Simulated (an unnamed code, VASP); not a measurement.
## Two plane-wave programs on Rb

```
CELL_PARAMETERS angstrom
-2.68596 2.68596 2.68596
2.68596 -2.68596 2.68596
2.68596 2.68596 -2.68596
ATOMIC_POSITIONS crystal
Rb 0.00000 0.00000 0.00000
```

Alike in both runs: task single point; functional LDA; k mesh 4 × 4 × 4; occupations fermi-dirac, width 0.1 eV; no spin polarisation.

|  | VASP | unnamed code |
| --- | --- | --- |
| version | VASP 6.6.1 | unnamed code |
| potentials or method | VASP PAW LDA potentials, release 64 (Rb_sv), cutoff 520 eV | plane waves (420 eV) with PAW, scalar-relativistic |
| valence electrons in the cell | 9 | 9 |

```csv
,VASP,unnamed code,unnamed code less VASP
pressure (GPa),0.1,0.1,0.00
```

LDA's correlation is that of Perdew and Zunger in VASP and of Perdew and Wang (1992) in the unnamed code.

The k mesh is coarse, so the values compare programs but aren't converged.

Time and hardware:

|  | VASP | unnamed code |
| --- | --- | --- |
| wall time | not given | 0.42 s |
| run on | 1 core | 2 threads |
| processor | Intel Xeon 6975P-C | Arm Neoverse V2 |
| launch command | `mpirun -np 1 vasp_std > vasp.out` | `dft run input.yaml --threads 2 --pin off --max-ram 5120MiB --backend cpu --events-out ev --progress --plain --runs-dir out` |

Each time is that of a single run on a host shared with other jobs, which can slow it. A run may also have computed things that aren't shown. The unnamed code was a development build.
